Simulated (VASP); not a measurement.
# CaF2 in VASP: a series of runs, part 2 of 2

VASP 6.6.1. Earlier steps stand in the parts before.

## Step 4: Single point, PBE

The input, INCAR:

```
SYSTEM = CaF2
  ALGO = Normal
  DIPOL = 0.5 0.5 0.500
  EDIFF = 1E-6
  ENCUT = 520
  GGA = PE
  GGA_COMPAT = .False.
  IDIPOL = 3
  ISIF = 2
  ISMEAR = 0
  LASPH = .True.
  LCHARG = .False.
  LDIPOL = .True.
  LREAL = .False.
  LWAVE = .False.
  NBANDS = 60
  NELM = 120
  NELMDL = -8
  PREC = Accurate
  SIGMA = 0.05
```

The input, KPOINTS:

```
k-points
0
Gamma
  9 9 1
  0 0 0
```

The input, POSCAR:

```
CaF2
1.0
    3.8964671372      0.0000000000      0.0000000000
   -1.9482335686      3.3744395258      0.0000000000
    0.0000000000      0.0000000000     26.1350823333
F Ca
8 4
Direct
    0.0000000000      0.0000000000      0.2869705901
    0.3333333333      0.6666666667      0.3478361358
    0.6666666667      0.3333333333      0.4087016815
    0.0000000000      0.0000000000      0.4695672272
    0.3333333333      0.6666666667      0.5304327728
    0.6666666667      0.3333333333      0.5912983185
    0.0000000000      0.0000000000      0.6521638642
    0.3333333333      0.6666666667      0.7130294099
    0.6666666667      0.3333333333      0.3174033630
    0.3333333333      0.6666666667      0.4391344543
    0.0000000000      0.0000000000      0.5608655457
    0.6666666667      0.3333333333      0.6825966370
```

Potentials or basis: VASP PAW PBE potentials, release 64 (F, Ca_sv).

Started as:

```
$ cat potpaw_PBE.64/F/POTCAR potpaw_PBE.64/Ca_sv/POTCAR > POTCAR
$ mpirun -np 1 vasp_std > vasp.out
```

OUTCAR:

```text
SYSTEM = CaF2
   EDIFF = 1E-6
   ENCUT = 520
   GGA = PE
   ISIF = 2
   ISMEAR = 0
   LASPH = .True.
   LREAL = .False.
   NELM = 120
   NELMDL = -8
   PREC = Accurate

 ion  position               nearest neighbor table
   1  0.000  0.000  0.287-   9 2.39   9 2.39   9 2.39
   2  0.333  0.667  0.348-   9 2.39   9 2.39  10 2.39   9 2.39
   3  0.667  0.333  0.409-  10 2.39  10 2.39   9 2.39  10 2.39
   4  0.000  0.000  0.470-  11 2.39  10 2.39  10 2.39  10 2.39
   5  0.333  0.667  0.530-  10 2.39  11 2.39  11 2.39  11 2.39
   6  0.667  0.333  0.591-  11 2.39  12 2.39  11 2.39  11 2.39
   7  0.000  0.000  0.652-  12 2.39  11 2.39  12 2.39  12 2.39
   8  0.333  0.667  0.713-  12 2.39  12 2.39  12 2.39
   9  0.667  0.333  0.317-   2 2.39   2 2.39   3 2.39   2 2.39   1 2.39   1 2.39   1 2.39
  10  0.333  0.667  0.439-   3 2.39   3 2.39   5 2.39   2 2.39   3 2.39   4 2.39   4 2.39   4 2.39

  11  0.000  0.000  0.561-   6 2.39   4 2.39   7 2.39   6 2.39   6 2.39   5 2.39   5 2.39   5 2.39

  12  0.667  0.333  0.683-   7 2.39   6 2.39   7 2.39   7 2.39   8 2.39   8 2.39   8 2.39
[... 963 lines left out ...]

 vacuum level on the upper side and lower side of the slab       (xc-potential included)        -0.099        -0.099

  FORCE on cell =-STRESS in cart. coord.  units (eV):
  Direction    XX          YY          ZZ          XY          YZ          ZX
  --------------------------------------------------------------------------------------
  -------------------------------------------------------------------------------------
  Total       -2.5069931     -2.5069931     -0.1221916      0.0000000      0.0000000     -0.0000000
  in kB      -11.6887262    -11.6887262     -0.5697119      0.0000000      0.0000000     -0.0000000
  external PRESSURE =      -7.9823881 kB  Pullay stress =       0.0000000 kB

 VOLUME and BASIS-vectors are now :
 -----------------------------------------------------------------------------
  energy-cutoff  :      520.00
  volume of cell :      343.63
      direct lattice vectors                 reciprocal lattice vectors
     3.896467137  0.000000000  0.000000000     0.256642739  0.148172755  0.000000000
    -1.948233569  3.374439526  0.000000000     0.000000000  0.296345509  0.000000000
     0.000000000  0.000000000 26.135082333     0.000000000  0.000000000  0.038262745

 POSITION                                       TOTAL-FORCE (eV/Angst)
 -----------------------------------------------------------------------------------
      0.00000      0.00000      7.50000         0.000000     -0.000000     -0.085850
     -0.00000      2.24963      9.09073         0.000000      0.000000      0.054695
      1.94823      1.12481     10.68145        -0.000000     -0.000000     -0.064215
      0.00000      0.00000     12.27218        -0.000000     -0.000000      0.001301
     -0.00000      2.24963     13.86290        -0.000000     -0.000000     -0.001301
      1.94823      1.12481     15.45363         0.000000      0.000000      0.064215
      0.00000      0.00000     17.04436        -0.000000     -0.000000     -0.054695
     -0.00000      2.24963     18.63508        -0.000000      0.000000      0.085850
      1.94823      1.12481      8.29536        -0.000000      0.000000      0.071118
     -0.00000      2.24963     11.47682        -0.000000      0.000000     -0.022284
      0.00000      0.00000     14.65827         0.000000     -0.000000      0.022284
      1.94823      1.12481     17.83972         0.000000     -0.000000     -0.071118
 -----------------------------------------------------------------------------------
    total drift:                                0.000000     -0.000000     -0.000000

  FREE ENERGIE OF THE ION-ELECTRON SYSTEM (eV)
  ---------------------------------------------------
  free  energy   TOTEN  =       -68.7553043435 eV

  energy  without entropy=      -68.7553043435  energy(sigma->0) =      -68.75530434

 vacuum level on the upper side and lower side of the slab         3.281         3.281
```

Run time: 18 min. Hardware: 1 thread of Oxide Virtual Turin-like, shared host; peak memory 0.49 GiB.

What came out:

```yaml
Free_energy: -68.7553 eV
Largest_force: 0.086 eV/Å
Band_gap_on_the_k_mesh: 6.60 eV (least direct gap 6.82 eV)
```

Forces on the atoms (eV/Å):
```
F    0.000  0.000 -0.086
F    0.000  0.000  0.055
F    0.000  0.000 -0.064
F    0.000  0.000  0.001
F    0.000  0.000 -0.001
F    0.000  0.000  0.064
F    0.000  0.000 -0.055
F    0.000  0.000  0.086
Ca   0.000  0.000  0.071
Ca   0.000  0.000 -0.022
Ca   0.000  0.000  0.022
Ca   0.000  0.000 -0.071
```

## Step 5: Single point, PBE

The input, INCAR:

```
  ALGO = Normal
  DIPOL = 0.5 0.5 0.500
  EDIFF = 1E-6
  ENCUT = 520
  GGA = PE
  GGA_COMPAT = False
  IDIPOL = 3
  ISIF = 2
  ISMEAR = 0
  LASPH = True
  LCHARG = False
  LDIPOL = True
  LREAL = False
  LWAVE = False
  NBANDS = 60
  NELM = 120
  NELMDL = -8
  PREC = Accurate
  SIGMA = 0.05
```

The input, KPOINTS:

```
k-points
0
Gamma
  9 9 1
```

The input, POSCAR:

```
CaF2
1.0
    3.8964671372      0.0000000000      0.0000000000
   -1.9482335686      3.3744395258      0.0000000000
    0.0000000000      0.0000000000     33.1350823333
F Ca
8 4
Direct
    0.0000000000      0.0000000000      0.3319744279
    0.3333333333      0.6666666667      0.3799817342
    0.6666666667      0.3333333333      0.4279890405
    0.0000000000      0.0000000000      0.4759963468
    0.3333333333      0.6666666667      0.5240036532
    0.6666666667      0.3333333333      0.5720109595
    0.0000000000      0.0000000000      0.6200182658
    0.3333333333      0.6666666667      0.6680255721
    0.6666666667      0.3333333333      0.3559780810
    0.3333333333      0.6666666667      0.4519926937
    0.0000000000      0.0000000000      0.5480073063
    0.6666666667      0.3333333333      0.6440219190
```

Potentials or basis: VASP PAW PBE potentials, release 64 (F, Ca_sv).

Started as:

```
$ cat potpaw_PBE.64/F/POTCAR potpaw_PBE.64/Ca_sv/POTCAR > POTCAR
$ mpirun -np 1 vasp_std > vasp.out
```

OUTCAR:

```text
EDIFF = 1E-6
   ENCUT = 520
   GGA = PE
   ISIF = 2
   ISMEAR = 0
   LASPH = True
   LREAL = False
   NELM = 120
   NELMDL = -8
   PREC = Accurate

 ion  position               nearest neighbor table
   1  0.000  0.000  0.332-   9 2.39   9 2.39   9 2.39
   2  0.333  0.667  0.380-   9 2.39   9 2.39  10 2.39   9 2.39
   3  0.667  0.333  0.428-  10 2.39  10 2.39   9 2.39  10 2.39
   4  0.000  0.000  0.476-  10 2.39  10 2.39  10 2.39  11 2.39
   5  0.333  0.667  0.524-  11 2.39  11 2.39  11 2.39  10 2.39
   6  0.667  0.333  0.572-  11 2.39  11 2.39  12 2.39  11 2.39
   7  0.000  0.000  0.620-  12 2.39  12 2.39  11 2.39  12 2.39
   8  0.333  0.667  0.668-  12 2.39  12 2.39  12 2.39
   9  0.667  0.333  0.356-   1 2.39   1 2.39   1 2.39   2 2.39   2 2.39   3 2.39   2 2.39
  10  0.333  0.667  0.452-   4 2.39   4 2.39   4 2.39   3 2.39   3 2.39   2 2.39   5 2.39   3 2.39

  11  0.000  0.000  0.548-   5 2.39   5 2.39   5 2.39   6 2.39   6 2.39   4 2.39   7 2.39   6 2.39

  12  0.667  0.333  0.644-   8 2.39   8 2.39   8 2.39   7 2.39   7 2.39   6 2.39   7 2.39

  LATTYP: Found a hexagonal cell.
 ALAT       =     3.8964671372
 C/A-ratio  =     8.5038782996

[... 958 lines left out ...]

 vacuum level on the upper side and lower side of the slab       (xc-potential included)        -0.010        -0.010

  FORCE on cell =-STRESS in cart. coord.  units (eV):
  Direction    XX          YY          ZZ          XY          YZ          ZX
  --------------------------------------------------------------------------------------
  -------------------------------------------------------------------------------------
  Total       -2.5057490     -2.5057490     -0.1214520     -0.0000000      0.0000000      0.0000000
  in kB       -9.2148320     -9.2148320     -0.4466367     -0.0000000      0.0000000      0.0000000
  external PRESSURE =      -6.2921002 kB  Pullay stress =       0.0000000 kB

 VOLUME and BASIS-vectors are now :
 -----------------------------------------------------------------------------
  energy-cutoff  :      520.00
  volume of cell :      435.67
      direct lattice vectors                 reciprocal lattice vectors
     3.896467137  0.000000000  0.000000000     0.256642739  0.148172755  0.000000000
    -1.948233569  3.374439526  0.000000000     0.000000000  0.296345509  0.000000000
     0.000000000  0.000000000 33.135082333     0.000000000  0.000000000  0.030179493

 POSITION                                       TOTAL-FORCE (eV/Angst)
 -----------------------------------------------------------------------------------
      0.00000      0.00000     11.00000        -0.000000      0.000000     -0.086007
     -0.00000      2.24963     12.59073        -0.000000     -0.000000      0.053273
      1.94823      1.12481     14.18145        -0.000000     -0.000000     -0.066018
      0.00000      0.00000     15.77218         0.000000      0.000000      0.000428
     -0.00000      2.24963     17.36290        -0.000000      0.000000     -0.000428
      1.94823      1.12481     18.95363         0.000000      0.000000      0.066018
      0.00000      0.00000     20.54436         0.000000      0.000000     -0.053273
     -0.00000      2.24963     22.13508        -0.000000     -0.000000      0.086007
      1.94823      1.12481     11.79536         0.000000     -0.000000      0.071008
     -0.00000      2.24963     14.97682         0.000000      0.000000     -0.022451
      0.00000      0.00000     18.15827         0.000000     -0.000000      0.022451
      1.94823      1.12481     21.33972        -0.000000      0.000000     -0.071008
 -----------------------------------------------------------------------------------
    total drift:                                0.000000     -0.000000     -0.000000

  FREE ENERGIE OF THE ION-ELECTRON SYSTEM (eV)
  ---------------------------------------------------
  free  energy   TOTEN  =       -68.7539613966 eV

  energy  without entropy=      -68.7539613966  energy(sigma->0) =      -68.75396140

 vacuum level on the upper side and lower side of the slab         2.651         2.651
```

stdout:

```text
POSCAR found type information on POSCAR F Ca
 POSCAR found :  2 types and      12 ions
 scaLAPACK will be used
 LDA part: xc-table for (Slater+PW92), standard interpolation
 POSCAR, INCAR and KPOINTS ok, starting setup
 FFT: planning ... GRIDC
 FFT: planning ... GRID_SOFT
 FFT: planning ... GRID
 WAVECAR not read
 entering main loop
```

Run time: 21 min. Hardware: 1 thread of Oxide Virtual Turin-like, shared host; peak memory 0.62 GiB.

What came out:

| Item | Value |
| --- | --- |
| Free energy | -68.7540 eV |
| Largest force | 0.086 eV/Å |
| Band gap on the k mesh | 6.61 eV (least direct gap 6.82 eV) |

Forces on the atoms (eV/Å):
```
F    0.000  0.000 -0.086
F    0.000  0.000  0.053
F    0.000  0.000 -0.066
F    0.000  0.000  0.000
F    0.000  0.000  0.000
F    0.000  0.000  0.066
F    0.000  0.000 -0.053
F    0.000  0.000  0.086
Ca   0.000  0.000  0.071
Ca   0.000  0.000 -0.022
Ca   0.000  0.000  0.022
Ca   0.000  0.000 -0.071
```

## Step 6: Overview

```csv
cell,k mesh,gap on the mesh (eV),largest force (eV/Å)
"a = 7.793, b = 7.793, c = 28.933 Å, angles 90.0, 90.0, 120.0°, 36 atoms, atomic positions A",2 × 2 × 1,6.44,0.44
"a = 3.896, b = 3.896, c = 26.135 Å, angles 90.0, 90.0, 120.0°, 12 atoms, atomic positions B",9 × 9 × 1,6.65,0.03
"a = 3.896, b = 3.896, c = 26.135 Å, angles 90.0, 90.0, 120.0°, 12 atoms, atomic positions C",9 × 9 × 1,6.60,0.09
"a = 3.896, b = 3.896, c = 33.135 Å, angles 90.0, 90.0, 120.0°, 12 atoms, atomic positions C",9 × 9 × 1,6.61,0.09
```

Alike in all rows: task single point; level PBE; potentials or basis VASP PAW PBE potentials, release 64 (F, Ca_sv); no spin polarisation; cutoff (eV) 520; smearing gaussian 0.05 eV.

Caveats: some runs use coarse meshes.

Total energies depend on the potentials used, so only differences within one code and one set of settings carry meaning.
